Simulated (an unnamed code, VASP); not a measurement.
Al2GaAs3 in VASP and in the unnamed code

File INCAR:

```
SYSTEM = Al2GaAs3
ALGO = Normal
EDIFF = 1E-6
EDIFFG = -0.04
ENCUT = 600
GGA = PE
IBRION = 2
ISIF = 3
ISMEAR = 0
LASPH = .True.
LCHARG = .False.
LREAL = .False.
LWAVE = .False.
NELM = 100
NSW = 90
PREC = Accurate
SIGMA = 0.1
```

The input KPOINTS:

```
k-points
0
Gamma
  6 6 6
  0 0 0
```

File POSCAR:

```
Al2GaAs3
1.0
   -1.9268134300      1.9268134300      8.1747770700
    1.9268134300     -1.9268134300      8.1747770700
    1.9268134300      1.9268134300     -8.1747770700
Al Ga As
2 1 3
Direct
    0.6666666700      0.6666666700      0.0000000000
    0.3333333300      0.3333333300      0.0000000000
    0.0000000000      0.0000000000      0.0000000000
    0.4166666700      0.9166666700      0.5000000000
    0.0833333300      0.5833333300      0.5000000000
    0.7500000000      0.2500000000      0.5000000000
```

Input for the unnamed code:

```yaml
crystal:
  lattice:
    - [-1.92681343, 1.92681343, 8.17477707]
    - [1.92681343, -1.92681343, 8.17477707]
    - [1.92681343, 1.92681343, -8.17477707]
  atoms:
    - { symbol: Al, position: [0.66666667, 0.66666667, 0.0] }
    - { symbol: Al, position: [0.33333333, 0.33333333, 0.0] }
    - { symbol: Ga, position: [0.0, 0.0, 0.0] }
    - { symbol: As, position: [0.41666667, 0.91666667, 0.5] }
    - { symbol: As, position: [0.08333333, 0.58333333, 0.5] }
    - { symbol: As, position: [0.75, 0.25, 0.5] }
basis:
  ecutwfc: 420
kpoints:
  mp_grid: { grid: [6, 6, 6] }
hamiltonian:
  xc: pbe
scf:
  occupations: { method: gaussian, width: 0.1 }
  lower_state_search: "off"
output:
  forces: true
  stress: true
  eigenvalues: true
relax:
  adjacent_minimum: "off"
  f_tol: 0.04
  max_steps: 70
  cell: { stress_tol: 0.4 }
```

Alike in both runs: task relaxation of cell and atoms; functional PBE; k mesh 6 × 6 × 6; occupations gaussian, width 0.1 eV; no spin polarisation.

|  | VASP | unnamed code |
| --- | --- | --- |
| version | VASP 6.6.1 | unnamed code |
| potentials or method | VASP PAW PBE potentials, release 64 (Al, Ga_d, As), cutoff 600 eV | scalar-relativistic, plane waves, PAW |
| valence electrons in the cell | 34 | 64 |

The unnamed code gave:

| Item | Value |
| --- | --- |
| gap on the k mesh at the Fermi level, each at its own relaxed structure (eV) | 1.12 |
| relaxed volume (Å³/atom) | 23.55 |
| relaxed cell length with the largest relative difference (Å) | 9.046 |

Problem. Estimate VASP's values.

Solution. gap on the k mesh at the Fermi level, each at its own relaxed structure (eV): 1.10; relaxed volume (Å³/atom): 23.62; relaxed cell length with the largest relative difference (Å): 9.064.

VASP's potentials hold 34 valence electrons a cell and the unnamed code's 64, so a difference there can come from the potentials and not from the codes.

Noted on VASP's run: the volume moved by over 15 %.

Cost of the runs:

- unnamed code: 150 s of wall time on 1 thread of an Intel Xeon at 2.5 GHz (Skylake/Cascade Lake), started by `dft run input.yaml --threads 1 --pin off --max-ram 2560MiB --backend cpu --events-out ev --progress --plain --runs-dir out`.

Each run was timed once on a shared host, so it is rough. The unnamed code's time covers its whole relaxation, of 5 steps. The unnamed code was a development build. These times show the scale of the cost.
